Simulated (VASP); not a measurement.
Wanted: the native input for a VASP 6.6.1 run.

```
Task                   : single point
Functional             : BLYP
Potentials or basis    : VASP PAW PBE potentials, release 64 (Co)
Cutoff                 : 520 eV
k mesh                 : 15 × 15 × 15
Occupations            : fermi-dirac, width 0.1 eV
Spin                   : no spin polarisation
Dipole correction      : no
Further INCAR settings : ALGO = Normal; EDIFF = 1e-06; NBANDS = 10
```

The structure of Co lies in POSCAR:

```
Co
1.0
    2.3510336359      0.0000000000      0.0000000000
    0.0000000000      2.3510336359      0.0000000000
    0.0000000000      0.0000000000      2.3510336359
Co
1
Direct
    0.0000000000      0.0000000000      0.0000000000
```

This cell differs from its parent crystal: volume scaled by 1.04.

The input as run:

INCAR

```
AGGAC = 1.0
AGGAX = 1.0
ALDAC = 0.0
ALDAX = 1.0
ALGO = Normal
EDIFF = 1E-6
ENCUT = 520
GGA = B5
ISIF = 2
ISMEAR = -1
LASPH = True
LCHARG = True
LELF = True
LREAL = False
LVHAR = True
LWAVE = False
NBANDS = 10
NELM = 100
PREC = Accurate
SIGMA = 0.1
```

KPOINTS

```
k-points
0
Gamma
  15 15 15
```

Potentials or basis: VASP PAW PBE potentials, release 64 (Co).

The run is started by

```console
$ cat potpaw_PBE.64/Co/POTCAR > POTCAR
$ mpirun -np 1 vasp_std > vasp.out
```

Results of the run:

```json
{"Pressure": "-5.8 GPa"}
```

Caveat: the PAW data sets were made with another functional, which shifts forces and pressure a little; the run has no spin polarisation.

Wall time 14 s on 1 thread of Intel(R) Xeon(R) Platinum 8559C (Emerald Rapids) (shared host), peak memory 0.13 GiB.
